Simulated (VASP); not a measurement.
Runs of VASP 6.6.1 on SnSe. The structure is that of space group Fm-3m (No. 225), or close to it. The cells are those of the table. 

```tsv
task	cell	cutoff (eV)	gap on the mesh (eV)	pressure (GPa)
single point	a = 4.214, b = 4.214, c = 4.257 Å, angles 59.7, 59.7, 60.7°, 2 atoms	500	0.62	-0.8
single point	a = 4.278, b = 4.278, c = 4.299 Å, angles 59.8, 59.8, 60.3°, 2 atoms	500	0.74	-2.8
electric field gradients	a = 4.278, b = 4.278, c = 4.299 Å, angles 59.8, 59.8, 60.3°, 2 atoms	400	0.74	-2.8
electric field gradients	a = 4.214, b = 4.214, c = 4.257 Å, angles 59.7, 59.7, 60.7°, 2 atoms	400	0.62	-0.8
single point	a = 4.214, b = 4.214, c = 4.172 Å, angles 60.3, 60.3, 59.3°, 2 atoms	500	0.54	(a)
```

Alike in all rows: level PBEsol; potentials or basis VASP PAW PBE potentials, release 64 (Sn_d, Se); no spin polarisation; k mesh 7 × 7 × 7; smearing fermi-dirac 0.01 eV.

**Question.** Estimate the missing entries.

**Answer.** (a) 0.3.

Caveats: semilocal functionals underestimate gaps, and a narrow one can read as zero; the PAW data sets were made with another functional, which shifts forces and pressure a little; spin-orbit coupling is left out, which moves the levels of the heavy elements.

A k mesh can miss the band edges, and the runs leave out spin-orbit coupling on Se, Sn.

Timing: 5 timed runs behind this (inputs of 2 atoms) took 40 to 48 s of wall time each (median 43 s), on one MPI rank of Intel Xeon 8259CL. Launch command: `mpirun -np 1 vasp_std > vasp.out`. The hosts were shared with other jobs, which can slow a run.
